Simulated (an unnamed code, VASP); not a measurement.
**ZnF2 in VASP and in the unnamed code**

```xyz
6
Lattice="4.6559 0.0000 0.0000 0.0000 4.6559 0.0000 0.0000 0.0000 3.0952" Properties=species:S:1:pos:R:3 pbc="T T T"
Zn    0.0000    0.0000    0.0000
Zn    2.3279    2.3279    1.5476
F     1.4116    1.4116    0.0000
F     0.9163    3.7395    1.5476
F     3.7395    0.9163    1.5476
F     3.2442    3.2442    0.0000
```

Alike in both runs: task single point; functional r2SCAN; k mesh 4 × 4 × 6; no spin polarisation.

|  | VASP | unnamed code |
| --- | --- | --- |
| version | VASP 6.6.1 | unnamed code |
| potentials or method | VASP PAW PBE potentials, release 64 (Zn, F) | plane waves, PAW |
| plane-wave cutoff (eV) | 660 | 500 |
| occupations | gaussian, width 0.01 eV | fixed |
| valence electrons in the cell | 52 | 52 |

|  | VASP | unnamed code | unnamed code less VASP |
| --- | --- | --- | --- |
| gap on the k mesh at the Fermi level (eV) | 4.27 | 4.33 | +0.062 |
| pressure (GPa) | 4.5 | 4.0 | -0.50 |
| traceless stress, the component that is largest in VASP (GPa) | 0.83 | 0.52 | -0.302 |
| rms of the force components (eV/Å) | 0.031 | 0.024 | -0.0070 |

VASP's potentials were made for PBE, not for r2SCAN. Atom by atom the forces differ by 0.007 eV/Å (rms over components).

Cost of the runs:

- unnamed code: 3.8 s of wall time on 2 threads of an Arm Neoverse V2, started by `dft run input.yaml --threads 2 --pin off --max-ram 3686MiB --backend cpu --events-out ev --progress --plain --runs-dir out`.

Each time is that of a single run on a host shared with other jobs, which can slow it. A time includes anything else that the run computed. The unnamed code was a development build.
